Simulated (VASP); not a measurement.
The system is InP.

```
In P
1.0
     0.00000    3.82600    0.00000
     3.82600    0.00000    0.00000
     1.91300    1.91300   -2.97761
In P
1 1
Direct
  0.00000 0.00000 0.00000
  0.42800 0.42800 0.14400
```

| Property | Result |
| --- | --- |
| Program | VASP 6.6.1 |
| Task | relaxation of cell and atoms |
| Functional | PBE |
| Potentials or basis | VASP PAW PBE potentials, release 64 (In_d, P) |
| Cutoff | 500 eV |
| k mesh | 6 × 6 × 6 |
| Occupations | fermi-dirac, width 0.1 eV |
| Spin | no spin polarisation |

At the start: pressure 1.3 GPa; volume 21.79 Å³/atom.

Task: How do energy, volume and symmetry change on relaxing?

Result: Over 14 steps the energy falls by 30.4 meV/atom and the volume is 22.86 Å³/atom (+4.9 %); space group I4mm (No. 107, to 0.1 Å) before and after.

Step by step:
| step | energy change (eV) | largest force (eV/Å) | pressure (GPa) | volume (Å³) |
| --- | --- | --- | --- | --- |
| 1 | 0.0000 | 0.3168 | 1.32 | 43.59 |
| 2 | -0.0247 | 0.2513 | -0.55 | 44.70 |
| 3 | -0.0261 | 0.1613 | -0.26 | 44.48 |
| 4 | -0.0295 | 0.1762 | 0.16 | 44.31 |
| 5 | -0.0336 | 0.2080 | 1.27 | 43.90 |
| 6 | -0.0351 | 0.2056 | 1.25 | 43.95 |
| 7 | -0.0393 | 0.1958 | 1.19 | 44.11 |
| 8 | -0.0472 | 0.1636 | 1.06 | 44.41 |
| 9 | -0.0583 | 0.0441 | 0.78 | 45.00 |
| 10 | -0.0401 | 0.4151 | 0.26 | 46.15 |
| 11 | -0.0596 | 0.0493 | 0.69 | 45.23 |
| 12 | -0.0596 | 0.0599 | 0.67 | 45.26 |
| 13 | -0.0607 | 0.0135 | 0.12 | 45.62 |
| 14 | -0.0608 | 0.0017 | -0.02 | 45.72 |

Final structure:
```xyz
2
Lattice="0.0000 3.7360 0.0000 3.7360 0.0000 0.0000 1.8680 1.8680 -3.2756" Properties=species:S:1:pos:R:3 pbc="T T T"
In    1.8680    1.8680   -3.1765
P     1.8680    1.8680   -0.5708
```

The PBE cell relaxation behind this (2 atoms in its input) took 66 s of wall time on one MPI rank of AMD EPYC 9R45 (Zen 5). Launch command: `mpirun -np 1 vasp_std > vasp.out`. The host was shared, so the time is rough.
